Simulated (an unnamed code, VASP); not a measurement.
## One calculation of AlP, two programs

The input INCAR:

```
SYSTEM = AlP
ALGO = Normal
EDIFF = 1E-6
ENCUT = 500
GGA_COMPAT = .FALSE.
ISIF = 2
ISMEAR = 0
LASPH = .TRUE.
LCHARG = .FALSE.
LREAL = .FALSE.
LWAVE = .FALSE.
NBANDS = 11
NELM = 120
PREC = Accurate
SIGMA = 0.05
```

The input KPOINTS:

```
k-points
0
G
  10 10 10
  0 0 0
```

POSCAR

```
AlP
1.0
    0.0000000000      2.6385393808      2.5862961976
    2.5862961976      0.0000000000      2.5862961976
    2.5862961976      2.6385393808      0.0000000000
Al P
1 1
Direct
    0.0000000000      0.0000000000      0.0000000000
    0.7500000000      0.7500000000      0.7500000000
```

Input for the unnamed code:

```yaml
crystal:
  lattice:
    - [0.0, 2.6385393808, 2.5862961976]
    - [2.5862961976, 0.0, 2.5862961976]
    - [2.5862961976, 2.6385393808, 0.0]
  atoms:
    - { symbol: Al, position: [0.0, 0.0, 0.0] }
    - { symbol: P, position: [0.75, 0.75, 0.75] }
basis:
  ecutwfc: 420
kpoints:
  mp_grid: { grid: [10, 10, 10] }
hamiltonian:
  xc: lda
  pseudopotentials: { kind: paw, paw: { folder: soft_1 } }
scf:
  occupations: { method: gaussian, width: 0.05 }
output:
  forces: true
  stress: true
  eigenvalues: true
```

Alike in both runs: task single point; functional LDA; k mesh 10 × 10 × 10; occupations gaussian, width 0.05 eV; no spin polarisation.

```csv
,VASP,unnamed code
version,VASP 6.6.1,unnamed code
potentials or method,"VASP PAW LDA potentials, release 64 (Al, P), cutoff 500 eV","scalar-relativistic, plane waves, PAW"
valence electrons in the cell,8,8
```

```tsv
	VASP	unnamed code	unnamed code less VASP
gap on the k mesh at the Fermi level (eV)	1.06	1.07	+0.007
least direct gap on the mesh (eV)	3.53	3.53	0.000
pressure (GPa)	15.0	14.9	-0.12
traceless stress, the component that is largest in VASP (GPa)	-0.74	-0.74	-0.002
```

LDA's correlation is that of Perdew and Zunger in VASP and of Perdew and Wang (1992) in the unnamed code.

Run times:

- unnamed code: 3.1 s of wall time on 1 thread of an Arm Neoverse V2, started by `dft run input.yaml --threads 1 --pin off --max-ram 2048MiB --backend cpu --events-out ev --progress --plain --runs-dir out`.

Each run was timed once on a shared host, so it is rough. A run may also have computed things that aren't shown. The unnamed code was a development build. These times show the scale of the cost.
